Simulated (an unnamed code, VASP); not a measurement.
# Nb3C4 in VASP and in the unnamed code

```
Nb C
1.0
     3.81923    0.00000    0.00000
     0.00000    3.81923    0.00000
     0.00000    0.00000    3.81923
Nb C
3 4
Direct
  0.00000 0.50000 0.50000
  0.50000 0.00000 0.50000
  0.50000 0.50000 0.00000
  0.50000 0.00000 0.00000
  0.00000 0.50000 0.00000
  0.00000 0.00000 0.50000
  0.00000 0.00000 0.00000
```

Alike in both runs: task relaxation of cell and atoms; functional PBE; k mesh 4 × 4 × 4; occupations gaussian, width 0.1 eV; no spin polarisation.

|  | VASP | unnamed code |
| --- | --- | --- |
| version | VASP 6.6.1 | unnamed code |
| potentials or method | VASP PAW PBE potentials, release 64 (Nb_sv, C), cutoff 600 eV | scalar-relativistic, plane waves, PAW |
| valence electrons in the cell | 55 | 55 |

|  | VASP | unnamed code | unnamed code less VASP |
| --- | --- | --- | --- |
| gap on the k mesh at the Fermi level, each at its own relaxed structure (eV) | none | none | - |
| relaxed volume (Å³/atom) | 12.05 | 12.08 | +0.031 |
| relaxed length of the cell vector where the two differ most in proportion (Å) | 4.386 | 4.390 | +0.0038 |

A gap of «none» marks a metal or a gap that the smearing closes.

The k mesh is coarse, so the values compare programs but aren't converged. Noted on VASP's run: the volume moved by over 15 %.

Time and hardware:

|  | VASP | unnamed code |
| --- | --- | --- |
| wall time | not given | 14 s |
| run on | 1 core | 1 thread |
| processor | Intel Xeon Platinum 8488C (Sapphire Rapids) | Arm Neoverse V2 |
| launch command | `mpirun -np 1 vasp_std > vasp.out` | `dft run input.yaml --threads 1 --pin off --max-ram 2048MiB --backend cpu --events-out ev --progress --plain --runs-dir out` |

Each run was timed once on a shared host, so it is rough. The unnamed code's time covers its whole relaxation, of 9 steps. The unnamed code was a development build.
